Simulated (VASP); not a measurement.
# LiCl (Fm-3m) in VASP: notebook

The runs below take LiCl through vibrations by perturbation theory, with LDA.

Program: VASP 6.6.1. These are calculated values, not measurements. Logs are shortened: lines on timing, memory, paths and dates and some standing lists are left out, and cuts for length are marked.

## (1) The cell of the first run

Symmetry: Fm-3m, No. 225, cubic system. Conventional cell: a = 4.989 Å, b = 4.989 Å, c = 4.989 Å, α = 90.00°, β = 90.00°, γ = 90.00°. Li (site symmetry m-3m) has 6 Cl at 2.49 Å within 3.3 Å. Cl (site symmetry m-3m) has 6 Li at 2.49 Å within 3.3 Å.

## (2) Vibrations by perturbation theory, LDA (15.52 Å³/atom)

Contents of INCAR:

```
SYSTEM = LiCl
ALGO = Normal ; EDIFF = 1E-8
ENCUT = 750 ; GGA_COMPAT = .False.
IBRION = 8 ; ISIF = 2
ISMEAR = 0 ; LASPH = .True.
LCHARG = .True. ; LREAL = .False.
LWAVE = .False. ; NBANDS = 12
NELM = 120 ; NSW = 1
PREC = Accurate ; SIGMA = 0.01
```

Contents of KPOINTS:

```
k-points
0
Gamma
  8 8 8
  0 0 0
```

Contents of POSCAR:

```
LiCl
1.0
    0.0000000000      2.4944118945      2.4944118945
    2.4944118945      0.0000000000      2.4944118945
    2.4944118945      2.4944118945      0.0000000000
Li Cl
1 1
Direct
    0.0000000000      0.0000000000      0.0000000000
    0.5000000000      0.5000000000      0.5000000000
```

Potentials or basis: VASP PAW LDA potentials, release 64 (Li_sv, Cl).

On the command line:

```console
$ cat potpaw_LDA.64/Li_sv/POTCAR potpaw_LDA.64/Cl/POTCAR > POTCAR
$ mpirun -np 1 vasp_std > vasp.out
```

OUTCAR:

```text
SYSTEM = LiCl
   EDIFF = 1E-8
   ENCUT = 750
   IBRION = 8
   ISIF = 2
   ISMEAR = 0
   LASPH = .True.
   LREAL = .False.
   NELM = 120
   NSW = 1
   PREC = Accurate

 ion  position               nearest neighbor table
   1  0.000  0.000  0.000-   2 2.49   2 2.49   2 2.49   2 2.49   2 2.49   2 2.49
   2  0.500  0.500  0.500-   1 2.49   1 2.49   1 2.49   1 2.49   1 2.49   1 2.49

  LATTYP: Found a face centered cubic cell.
 ALAT       =     4.9888237890

  Lattice vectors:

 A1 = (   0.0000000000,   2.4944118945,   2.4944118945)
 A2 = (   2.4944118945,   0.0000000000,   2.4944118945)
 A3 = (   2.4944118945,   2.4944118945,   0.0000000000)

Analysis of symmetry for initial positions (statically):
=====================================================================
 Subroutine PRICEL returns:
 Original cell was already a primitive cell.

 Routine SETGRP: Setting up the symmetry group for a
 face centered cubic supercell.

 Subroutine GETGRP returns: Found 48 space group operations
 (whereof 48 operations were pure point group operations)
 out of a pool of 48 trial point group operations.

The static configuration has the point symmetry O_h .

Analysis of symmetry for dynamics (positions and initial velocities):
=====================================================================
 Subroutine PRICEL returns:
 Original cell was already a primitive cell.

 Routine SETGRP: Setting up the symmetry group for a
 face centered cubic supercell.

 Subroutine GETGRP returns: Found 48 space group operations
 (whereof 48 operations were pure point group operations)
 out of a pool of 48 trial point group operations.

The dynamic configuration has the point symmetry O_h .

 Subroutine INISYM returns: Found 48 space group operations
 (whereof 48 operations are pure point group operations),
 and found     1 'primitive' translations

----------------------------------------------------------------------------------------

                                     Primitive cell

  volume of cell :      31.0409

  direct lattice vectors                    reciprocal lattice vectors
     0.000000000  2.494411894  2.494411894    -0.200448050  0.200448050  0.200448050
     2.494411894  0.000000000  2.494411894     0.200448050 -0.200448050  0.200448050
     2.494411894  2.494411894  0.000000000     0.200448050  0.200448050 -0.200448050

  length of vectors
     3.527631131  3.527631131  3.527631131     0.347186207  0.347186207  0.347186207

  position of ions in fractional coordinates (direct lattice)
     0.000000000  0.000000000  0.000000000
     0.500000000  0.500000000  0.500000000

  ion indices of the primitive-cell ions
   primitive index   ion index
                 1           1
                 2           2

----------------------------------------------------------------------------------------

 KPOINTS: k-points

Automatic generation of k-mesh.
 Grid dimensions read from file:
 generate k-points for:    8    8    8

 Generating k-lattice:

  Cartesian coordinates                     Fractional coordinates (reciprocal lattice)
    -0.025056006  0.025056006  0.025056006     0.125000000  0.000000000  0.000000000
     0.025056006 -0.025056006  0.025056006     0.000000000  0.125000000  0.000000000
     0.025056006  0.025056006 -0.025056006     0.000000000  0.000000000  0.125000000

  Length of vectors
     0.043398276  0.043398276  0.043398276

[... 84 lines left out ...]
 non-spin polarized calculation
 Gauss-broadening in eV      SIGMA  =   0.01
  energy-cutoff  :      750.00
  volume of cell :       31.04
 maximum number of plane-waves:      1459
   NGX = 15   NGY = 15   NGZ = 15

--------------------------------------- Ionic step        1  -------------------------------------------

 number of electron      10.0000000 magnetization

 number of electron       9.9999999 magnetization

 Free energy of the ion-electron system (eV)
  ---------------------------------------------------
  ext. energy  EPLUGINS =         0.00000000
  ---------------------------------------------------
  free energy    TOTEN  =        -8.09363046 eV

  energy without entropy =       -8.09363046  energy(sigma->0) =       -8.09363046

 E-fermi :   1.3047     XC(G=0):  -9.5231

 val. band max:        1.1220958852   @ k =   0.0000   0.0000   0.0000
 cond. band min:       7.6213831354   @ k =   0.5000   0.0000   0.0000
 fundamental gap:      6.4992872503
 Fermi energy:         1.3046553604

 k-point     1 :       0.0000    0.0000    0.0000
  band No.  band energies     occupation
      1     -41.2250      2.00000
      2     -12.5210      2.00000
      3       1.1221      2.00000
      4       1.1221      2.00000
      5       1.1221      2.00000
      6       7.6321      0.00000
      7      12.9261      0.00000
      8      12.9261      0.00000
      9      12.9261      0.00000
     10      15.7146      0.00000
     11      15.7146      0.00000
     12      15.8420      0.00000
[... 331 lines left out ...]
 k-point    24 :      -0.3750    0.2500    0.1250
  band No.  band energies     occupation
      1     -41.2192      2.00000
      2     -11.6625      2.00000
      3      -1.8430      2.00000
      4      -0.4375      2.00000
      5       0.4352      2.00000
      6       9.1966      0.00000
      7      10.3089      0.00000
      8      11.5772      0.00000
      9      13.1696      0.00000
     10      16.8276      0.00000
     11      17.5347      0.00000
     12      19.7477      0.00000

 [... further k-points ...]

------------------------ aborting loop because EDIFF is reached ----------------------------------------

  FORCE on cell =-STRESS in cart. coord.  units (eV):
  Direction    XX          YY          ZZ          XY          YZ          ZX
  --------------------------------------------------------------------------------------
  -------------------------------------------------------------------------------------
  Total       -0.1267111     -0.1267111     -0.1267111      0.0000000      0.0000000      0.0000000
  in kB       -6.5401953     -6.5401953     -6.5401953      0.0000000      0.0000000      0.0000000
  external PRESSURE =      -6.5401953 kB  Pullay stress =       0.0000000 kB

 VOLUME and BASIS-vectors are now :
 -----------------------------------------------------------------------------
  energy-cutoff  :      750.00
  volume of cell :       31.04
      direct lattice vectors                 reciprocal lattice vectors
     0.000000000  2.494411894  2.494411894    -0.200448050  0.200448050  0.200448050
     2.494411894  0.000000000  2.494411894     0.200448050 -0.200448050  0.200448050
     2.494411894  2.494411894  0.000000000     0.200448050  0.200448050 -0.200448050

 POSITION                                       TOTAL-FORCE (eV/Angst)
 -----------------------------------------------------------------------------------
      0.00000      0.00000      0.00000         0.000000     -0.000000     -0.000000
      2.49441      2.49441      2.49441        -0.000000      0.000000      0.000000
 -----------------------------------------------------------------------------------
    total drift:                               -0.000000     -0.000000      0.000000

  FREE ENERGIE OF THE ION-ELECTRON SYSTEM (eV)
  ---------------------------------------------------
  free  energy   TOTEN  =        -8.0936304555 eV

  energy  without entropy=       -8.0936304555  energy(sigma->0) =       -8.09363046

[... ionic steps 2 to 3 ...]

--------------------------------------- Ionic step        4  -------------------------------------------

------------------------ aborting loop because EDIFF is reached ----------------------------------------

[... ionic steps 5 to 6 ...]

--------------------------------------- Ionic step        7  -------------------------------------------

 Free energy of the ion-electron system (eV)
  ---------------------------------------------------
  ---------------------------------------------------
  free energy    TOTEN  =        -0.18395410 eV

  energy without entropy =       -0.18395410

------------------------ aborting loop because EDIFF is reached ----------------------------------------

 INTERNAL STRAIN TENSOR  FOR ION    2  DIRECTION 1   (eV/Angst):
 -----------------------------------------------------------------------------
     0.00176 -0.00000 -0.00000
     0.00000  0.01046  0.00000
    -0.00000  0.00000  0.01046

 INTERNAL STRAIN TENSOR FOR ION    2 for displacements in x,y,z  (eV/Angst):
          X           Y           Z          XY          YZ          ZX
  --------------------------------------------------------------------------------
  x     0.00000     0.00000     0.00000     0.00000     0.00000     0.00000
  y     0.00000     0.00000     0.00000     0.00000     0.00000     0.00000
  z     0.00000     0.00000     0.00000     0.00000     0.00000     0.00000

 SECOND DERIVATIVES (NOT SYMMETRIZED)
 ------------------------------------
               1X          1Y          1Z          2X          2Y          2Z
  1X    -0.994025    0.000000    0.000000    0.994025    0.000000    0.000000
  1Y     0.000000   -0.994025    0.000000    0.000000    0.994025    0.000000
  1Z     0.000000    0.000000   -0.994025    0.000000    0.000000    0.994025
  2X     1.031676    0.000000    0.000000   -1.031676    0.000000    0.000000
  2Y     0.000000    1.031676    0.000000    0.000000   -1.031676    0.000000
  2Z     0.000000    0.000000    1.031676    0.000000    0.000000   -1.031676

 Eigenvectors and eigenvalues of the dynamical matrix
 ----------------------------------------------------

   1 f  =    6.462989 THz    40.608160 2PiTHz  215.582123 cm-1    26.728765 meV
             X         Y         Z           dx          dy          dz
      0.000000  0.000000  0.000000     0.910876    0.000000    0.000000
      2.494412  2.494412  2.494412    -0.412681    0.000000    0.000000
[... 21 lines left out ...]
   6 f/i=    0.045158 THz     0.283733 2PiTHz    1.506295 cm-1     0.186757 meV
             X         Y         Z           dx          dy          dz
      0.000000  0.000000  0.000000     0.061002    0.204890    0.352993
      2.494412  2.494412  2.494412     0.134644    0.452238    0.779132

--------------------------------------------------------------------------------------------------------

 ELASTIC MODULI CONTR FROM IONIC RELAXATION (kBar)
 Direction    XX          YY          ZZ          XY          YZ          ZX
 --------------------------------------------------------------------------------
 XX           0.0000      0.0000      0.0000      0.0000      0.0000      0.0000
 YY           0.0000      0.0000      0.0000      0.0000      0.0000      0.0000
 ZZ           0.0000      0.0000      0.0000      0.0000      0.0000      0.0000
 XY           0.0000      0.0000      0.0000      0.0000      0.0000      0.0000
 YZ           0.0000      0.0000      0.0000      0.0000      0.0000      0.0000
 ZX           0.0000      0.0000      0.0000      0.0000      0.0000      0.0000
 --------------------------------------------------------------------------------
```

Run time: 69 s. Hardware: 1 thread of Intel Xeon (Emerald Rapids), shared host; peak memory 0.23 GiB.

Results:

- Highest phonon frequency at Γ, LO-TO splitting left out: 216 cm⁻¹

Phonon frequencies in cm⁻¹ (negative: imaginary):
```csv
q point,frequencies
"(0.000, 0.000, 0.000)",-2 -2 -2 216 216 216
```

[end of part 1 of 2]
